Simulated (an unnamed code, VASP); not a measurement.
## One calculation of CdS, two programs

```
CELL_PARAMETERS angstrom
0.00000 2.72678 2.72678
2.72678 0.00000 2.72678
2.72678 2.72678 0.00000
ATOMIC_POSITIONS crystal
Cd 0.00000 0.00000 0.00000
S 0.50000 0.50000 0.50000
```

Alike in both runs: task single point; functional HSE06; k mesh 4 × 4 × 4; no spin polarisation.

|  | VASP | unnamed code |
| --- | --- | --- |
| version | VASP 6.6.1 | unnamed code |
| potentials or method | VASP PAW PBE potentials, release 64 (Cd, S) | plane waves |
| plane-wave cutoff (eV) | 520 | 420 |
| occupations | gaussian, width 0.01 eV | fixed |
| valence electrons in the cell | 18 | 26 |

|  | VASP | unnamed code | unnamed code less VASP |
| --- | --- | --- | --- |
| gap on the k mesh at the Fermi level (eV) | 1.22 | 1.23 | +0.013 |
| pressure (GPa) | 0.8 | 0.4 | -0.43 |

VASP's potentials hold 18 valence electrons a cell and the unnamed code's 26, so a difference there can come from the potentials and not from the codes. The unnamed code's warnings: stress exchange threshold loose, stress scf threshold loose.

The k mesh is coarse, so the values compare programs but aren't converged.

How long it took:

|  | VASP | unnamed code |
| --- | --- | --- |
| wall time | not given | 3.9 s |
| run on | 1 core | 4 threads |
| processor | Intel Xeon Platinum 8488C (Sapphire Rapids) | not recorded |
| launch command | `mpirun -np 1 vasp_std > vasp.out` | `dft run input.yaml --threads 4 --pin off --max-ram 3686MiB --backend cpu --events-out ev --progress --plain --runs-dir out` |

Each time is that of a single run on a shared host, so it is rough. A run may also have computed things that aren't shown. The unnamed code was a development build.
